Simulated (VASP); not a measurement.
# CaSiH6 (Fm-3m) in VASP: a series of runs, part 2 of 2

VASP 6.6.1. The steps go on from the part before.

### Step 3. Relaxation of cell and atoms, r2SCAN+rVV10

This run uses another cell than the first one, of 13.18 Å³/atom.

Input file POSCAR:

```
CaSiH6
1.0
    0.0000000000      3.7499110011      3.7499110011
    3.7499110011      0.0000000000      3.7499110011
    3.7499110011      3.7499110011      0.0000000000
Ca Si H
1 1 6
Direct
    0.5000000000      0.5000000000      0.5000000000
    0.0000000000      0.0000000000      0.0000000000
    0.7881636543      0.2118363457      0.2118363457
    0.2118363457      0.7881636543      0.7881636543
    0.2118363457      0.7881636543      0.2118363457
    0.7881636543      0.2118363457      0.7881636543
    0.2118363457      0.2118363457      0.7881636543
    0.7881636543      0.7881636543      0.2118363457
```

Input file INCAR.step1:

```
SYSTEM = CaSiH6
ALGO = Normal
EDIFF = 1E-4
ENCUT = 600
GGA = PE
ISMEAR = -1
LASPH = .True.
LCHARG = .False.
LREAL = .False.
LWAVE = .True.
NELM = 100
PREC = Accurate
SIGMA = 0.03
```

Input file INCAR.step2:

```
SYSTEM = CaSiH6
ALGO = Normal
BPARAM = 11.95
CPARAM = 0.0093
EDIFF = 1E-7
EDIFFG = -0.01
ENCUT = 600
IBRION = 2
ISIF = 3
ISMEAR = -1
ISTART = 1
IVDW_NL = 2
LASPH = .True.
LCHARG = .False.
LMIXTAU = .True.
LREAL = .False.
LUSE_VDW = .True.
LWAVE = .False.
METAGGA = R2SCAN
NELM = 100
NSW = 100
PREC = Accurate
SIGMA = 0.03
```

Input file KPOINTS:

```
k-points
0
Gamma
  6 6 6
  0 0 0
```

Potentials or basis: VASP PAW PBE potentials, release 64 (Ca_sv, Si, H).

The run is started by

```
$ cat potpaw_PBE.64/Ca_sv/POTCAR potpaw_PBE.64/Si/POTCAR potpaw_PBE.64/H/POTCAR > POTCAR
$ cp INCAR.step1 INCAR
$ mpirun -np 1 vasp_std > vasp.out
$ cp INCAR.step2 INCAR
$ mpirun -np 1 vasp_std > vasp.out
```

OUTCAR:

```text
SYSTEM = CaSiH6
   BPARAM = 11.95
   EDIFF = 1E-7
   EDIFFG = -0.01
   ENCUT = 600
   IBRION = 2
   ISIF = 3
   ISMEAR = -1
   ISTART = 1
   IVDW_NL = 2
   LASPH = .True.
   LREAL = .False.
   METAGGA = R2SCAN
   NELM = 100
   NSW = 100
   PREC = Accurate

 ion  position               nearest neighbor table
   1  0.500  0.500  0.500-
   2  0.000  0.000  0.000-   3 1.59   4 1.59   5 1.59   6 1.59   7 1.59   8 1.59
   3  0.788  0.212  0.212-   2 1.59
   4  0.212  0.788  0.788-   2 1.59
   5  0.212  0.788  0.212-   2 1.59
   6  0.788  0.212  0.788-   2 1.59
   7  0.212  0.212  0.788-   2 1.59
   8  0.788  0.788  0.212-   2 1.59

  LATTYP: Found a face centered cubic cell.
 ALAT       =     7.4998220022

  Lattice vectors:

 A1 = (   0.0000000000,   3.7499110011,   3.7499110011)
 A2 = (   3.7499110011,   0.0000000000,   3.7499110011)
 A3 = (   3.7499110011,   3.7499110011,   0.0000000000)

Analysis of symmetry for initial positions (statically):
=====================================================================
 Subroutine PRICEL returns:
 Original cell was already a primitive cell.

 Routine SETGRP: Setting up the symmetry group for a
 face centered cubic supercell.

 Subroutine GETGRP returns: Found 48 space group operations
 (whereof 48 operations were pure point group operations)
 out of a pool of 48 trial point group operations.

The static configuration has the point symmetry O_h .

Analysis of symmetry for dynamics (positions and initial velocities):
=====================================================================
 Subroutine PRICEL returns:
 Original cell was already a primitive cell.

 Routine SETGRP: Setting up the symmetry group for a
 face centered cubic supercell.
[... 199 lines left out ...]

 number of electron      19.9999997 magnetization

 Free energy of the ion-electron system (eV)
  ---------------------------------------------------
  ext. energy  EPLUGINS =         0.00000000
  ---------------------------------------------------
  free energy    TOTEN  =       -36.89767853 eV

  energy without entropy =      -36.89767853  energy(sigma->0) =      -36.89767853

 E-fermi :  -0.3749     XC(G=0):  -7.6057

 val. band max:       -1.1542560524   @ k =  -0.3333   0.1667   0.0000
 cond. band min:       1.6626354212   @ k =   0.0000   0.0000   0.0000
 fundamental gap:      2.8168914736
 Fermi energy:        -0.3749103991

 k-point     1 :       0.0000    0.0000    0.0000
  band No.  band energies     occupation
      1     -42.1910      2.00000
      2     -22.3364      2.00000
      3     -22.3364      2.00000
      4     -22.3364      2.00000
      5      -9.9097      2.00000
      6      -4.1924      2.00000
      7      -4.1924      2.00000
      8      -4.1924      2.00000
      9      -1.7017      2.00000
     10      -1.7017      2.00000
     11       1.6626      0.00000
     12       3.4869      0.00000
     13       3.4869      0.00000
     14       3.4869      0.00000
[... 257 lines left out ...]
      2     -22.3404      2.00000
      3     -22.3391      2.00000
      4     -22.3386      2.00000
      5      -9.5360      2.00000
      6      -4.7567      2.00000
      7      -4.7557      2.00000
      8      -4.5716      2.00000
      9      -2.1521      2.00000
     10      -1.3048      2.00000
     11       3.0509      0.00000
     12       3.7903      0.00000
     13       4.2021      0.00000
     14       4.9492      0.00000
     15       5.6464      0.00000

------------------------ aborting loop because EDIFF is reached ----------------------------------------

  FORCE on cell =-STRESS in cart. coord.  units (eV):
  Direction    XX          YY          ZZ          XY          YZ          ZX
  --------------------------------------------------------------------------------------
  -------------------------------------------------------------------------------------
  Total        0.0271804      0.0271804      0.0271804      0.0000000      0.0000000     -0.0000000
  in kB        0.4165480      0.4165480      0.4165480      0.0000000      0.0000000     -0.0000000
  external PRESSURE =       0.4165480 kB  Pullay stress =       0.0000000 kB

 VOLUME and BASIS-vectors are now :
 -----------------------------------------------------------------------------
  energy-cutoff  :      600.00
  volume of cell :      104.54
      direct lattice vectors                 reciprocal lattice vectors
     0.000000000  3.739016160  3.739016160    -0.133725017  0.133725017  0.133725017
     3.739016160 -0.000000000  3.739016160     0.133725017 -0.133725017  0.133725017
     3.739016160  3.739016160 -0.000000000     0.133725017  0.133725017 -0.133725017

 POSITION                                       TOTAL-FORCE (eV/Angst)
 -----------------------------------------------------------------------------------
      3.73902      3.73902      3.73902         0.000000      0.000000      0.000000
      0.00000      0.00000      0.00000         0.000000      0.000000      0.000000
      1.57473      3.73902      3.73902        -0.002385      0.000000      0.000000
      5.90331      3.73902      3.73902         0.002385      0.000000      0.000000
      3.73902      1.57473      3.73902         0.000000     -0.002385      0.000000
      3.73902      5.90331      3.73902         0.000000      0.002385      0.000000
      3.73902      3.73902      1.57473         0.000000      0.000000     -0.002385
      3.73902      3.73902      5.90331         0.000000      0.000000      0.002385
 -----------------------------------------------------------------------------------
    total drift:                               -0.000000     -0.000000     -0.000000

  FREE ENERGIE OF THE ION-ELECTRON SYSTEM (eV)
  ---------------------------------------------------
  free  energy   TOTEN  =       -36.8976785316 eV

  energy  without entropy=      -36.8976785316  energy(sigma->0) =      -36.89767853

 reached required accuracy - stopping structural energy minimisation
```

Wall time 5.3 min (1 thread of Intel Xeon 6975P-C (Granite Rapids), shared host); peak memory 0.56 GiB.

What came out:

```yaml
Free_energy: -36.8977 eV
Relaxed_volume: 13.07 Å³/atom
Relaxed_cell: a = 5.288 Å, b = 5.288 Å, c = 5.288 Å, α = 60.00°, β = 60.00°, γ = 60.00°
Space_group_after_relaxing_to_0.1_Å: Fm-3m (No. 225)
Energy_gained_by_relaxing: 1.0 meV/atom
Ionic_steps: 2
Pressure_after_relaxing: 0.0 GPa
Band_gap_on_the_k_mesh: 2.82 eV (least direct gap 3.36 eV)
```

Forces on the atoms (eV/Å):
```
Ca   0.000  0.000  0.000
Si   0.000  0.000  0.000
H   -0.002  0.000  0.000
H    0.002  0.000  0.000
H    0.000 -0.002  0.000
H    0.000  0.002  0.000
H    0.000  0.000 -0.002
H    0.000  0.000  0.002
```

The path:
| step | energy change (eV) | largest force (eV/Å) | pressure (GPa) | volume (Å³) |
| --- | --- | --- | --- | --- |
| 1 | 0.0000 | 0.1953 | -0.73 | 105.46 |
| 2 | -0.0076 | 0.0024 | 0.04 | 104.54 |

Final structure:
```
Ca Si H
1.0
     0.00000    3.73902    3.73902
     3.73902    0.00000    3.73902
     3.73902    3.73902    0.00000
Ca Si H
1 1 6
Cartesian
  3.7390 3.7390 3.7390
  0.0000 0.0000 0.0000
  1.5747 3.7390 3.7390
  5.9033 3.7390 3.7390
  3.7390 1.5747 3.7390
  3.7390 5.9033 3.7390
  3.7390 3.7390 1.5747
  3.7390 3.7390 5.9033
```

Levels at points of the mesh, in eV from the valence-band top:
| k point | band 8 | band 9 | band 10 | band 11 | band 12 | band 13 |
| --- | --- | --- | --- | --- | --- | --- |
| (0.00, 0.00, 0.00) | -3.04 | -0.55 | -0.55 | 2.82 | 4.64 | 4.64 |
| (0.50, 0.00, 0.00) | -3.36 | -0.01 | -0.01 | 4.36 | 5.15 | 5.65 |
| (0.50, 0.50, 0.00) | -3.31 | -1.26 | -0.32 | 3.71 | 4.71 | 6.10 |

Caveat: the PAW data sets were made with another functional, which shifts forces and pressure a little. A k mesh can miss the band edges.
